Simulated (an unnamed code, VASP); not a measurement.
## Two plane-wave programs on BeZn3Te4

```
Be Zn Te
1.0
     6.06425   -0.00017    0.00056
    -0.00018    6.06300   -0.00037
     0.00056   -0.00037    6.06278
Be Zn Te
1 3 4
Direct
  0.00000 0.99995 0.99997
  0.99993 0.50003 0.49988
  0.49999 0.00012 0.50011
  0.50001 0.50000 0.00001
  0.23796 0.23787 0.23793
  0.76204 0.76210 0.23796
  0.76214 0.23797 0.76209
  0.23792 0.76196 0.76206
```

Change from the starting cell: cell x1, atoms moved at random (sigma 0.1 Å) and cell strained at random (1.5 %), then relaxed without symmetry.

Alike in both runs: functional PBE; k mesh 2 × 2 × 2; occupations gaussian, width 0.1 eV; no spin polarisation.

The unnamed code relaxed the structure, and its values are those at the end. VASP's run is a single point on that final structure, the one shown.

```csv
,VASP,unnamed code
version,VASP 6.6.1,unnamed code
potentials or method,"VASP PAW PBE potentials, release 64 (Be, Zn, Te)","scalar-relativistic, plane waves, PAW"
plane-wave cutoff (eV),520,420
valence electrons in the cell,62,102
```

VASP gave:

```
gap on the k mesh at the Fermi level (eV) : 1.56
least direct gap on the mesh (eV)         : 1.56
pressure (GPa)                            : 0.1
```

**Question.** Which values does the unnamed code return?

**Answer.** gap on the k mesh at the Fermi level (eV): 1.57; least direct gap on the mesh (eV): 1.57; pressure (GPa): 0.0.

VASP's potentials hold 62 valence electrons a cell and the unnamed code's 102, so a difference there can come from the potentials and not from the codes.

The k mesh is coarse, so the values compare programs but aren't converged. Spin-orbit coupling is off throughout.

Run times:

- unnamed code: 22 s of wall time on 1 thread of an Intel Xeon 6975P-C (Granite Rapids), started by `dft run input.yaml --threads 1 --pin off --max-ram 2560MiB --backend cpu --events-out ev --progress --plain --runs-dir out`.

Each run was timed once on a shared host, so it is rough. The unnamed code's time covers its whole relaxation, of 5 steps. The unnamed code was a development build.
